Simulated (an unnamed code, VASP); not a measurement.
**TiO2 in VASP and in the unnamed code**

The input POSCAR:

```
TiO2
1.0
    4.5967496901      0.0000000000      0.0000000000
    0.0000000000      4.5967496901      0.2011077989
    0.0000000000      0.1292231244      2.9536714147
Ti O
2 4
Direct
    0.0000000000      0.0000000000      0.0000000000
    0.5000000000      0.5000000000      0.5000000000
    0.3046118010      0.3046118010      0.0000000000
    0.1953881990      0.8046118010      0.5000000000
    0.6953881990      0.6953881990      0.0000000000
    0.8046118010      0.1953881990      0.5000000000
```

Contents of INCAR.step1:

```
SYSTEM = TiO2
PREC = Accurate ; ENCUT = 520
ISMEAR = 0 ; SIGMA = 0.05
LREAL = .False. ; LASPH = .True.
NELM = 100 ; NBANDS = 33
GGA = PE ; ALGO = Normal
EDIFF = 1E-4 ; LWAVE = .True.
LCHARG = .False.
```

INCAR.step2

```
SYSTEM = TiO2
PREC = Accurate ; ENCUT = 520
EDIFF = 1E-6 ; ISMEAR = 0
SIGMA = 0.05 ; LREAL = .False.
LASPH = .True. ; NELM = 100
ALGO = Normal ; ISIF = 2
LWAVE = .False. ; LCHARG = .True.
METAGGA = R2SCAN ; LMIXTAU = .True.
LELF = .True. ; LVHAR = .True.
NBANDS = 33 ; ISTART = 1
```

KPOINTS

```
Automatic mesh
0
Gamma
  6 6 10
  0 0 0
```

Input for the unnamed code:

```yaml
crystal:
  lattice:
    - [4.5967496901, 0.0, 0.0]
    - [0.0, 4.5967496901, 0.2011077989]
    - [0.0, 0.1292231244, 2.9536714147]
  atoms:
    - { symbol: Ti, position: [0.0, 0.0, 0.0] }
    - { symbol: Ti, position: [0.5, 0.5, 0.5] }
    - { symbol: O, position: [0.304611801, 0.304611801, 0.0] }
    - { symbol: O, position: [0.195388199, 0.804611801, 0.5] }
    - { symbol: O, position: [0.695388199, 0.695388199, 0.0] }
    - { symbol: O, position: [0.804611801, 0.195388199, 0.5] }
basis:
  ecutwfc: 500
kpoints:
  mp_grid: { grid: [6, 6, 10] }
hamiltonian:
  xc: r2scan
scf:
  occupations: { method: gaussian, width: 0.05 }
output:
  forces: true
  stress: true
  eigenvalues: true
```

Change from the starting cell: strain +0.0875 x Voigt [0, 0, 0, 1, 0, 0], atoms carried along.

Alike in both runs: task single point; functional r2SCAN; k mesh 6 × 6 × 10; occupations gaussian, width 0.05 eV; no spin polarisation.

```csv
,VASP,unnamed code
version,VASP 6.6.1,unnamed code
potentials or method,"VASP PAW PBE potentials, release 64 (Ti_sv, O)","scalar-relativistic, plane waves, PAW"
plane-wave cutoff (eV),520,500
valence electrons in the cell,48,48
```

VASP gave:

```
gap on the k mesh at the Fermi level (eV)                     : 2.20
least direct gap on the mesh (eV)                             : 2.24
pressure (GPa)                                                : 3.1
traceless stress, the component that is largest in VASP (GPa) : -13.51
rms of the force components (eV/Å)                            : 0.253
```

**Question.** Which values does the unnamed code return?

**Answer.** gap on the k mesh at the Fermi level (eV): 2.18; least direct gap on the mesh (eV): 2.23; pressure (GPa): 1.8; traceless stress, the component that is largest in VASP (GPa): -13.28; rms of the force components (eV/Å): 0.233.

VASP's potentials were made for PBE, not for r2SCAN. Atom by atom the forces differ by 0.023 eV/Å (rms over components).

Cost of the runs:

- unnamed code: 59 s of wall time on 1 thread of an Intel Xeon at 2.5 GHz (Skylake/Cascade Lake), started by `dft run input.yaml --threads 1 --pin off --max-ram 2560MiB --backend cpu --events-out ev --progress --plain --runs-dir out`.

Each time is that of a single run on a host shared with other jobs, which can slow it. A run may also have computed things that aren't shown. The unnamed code was a development build.
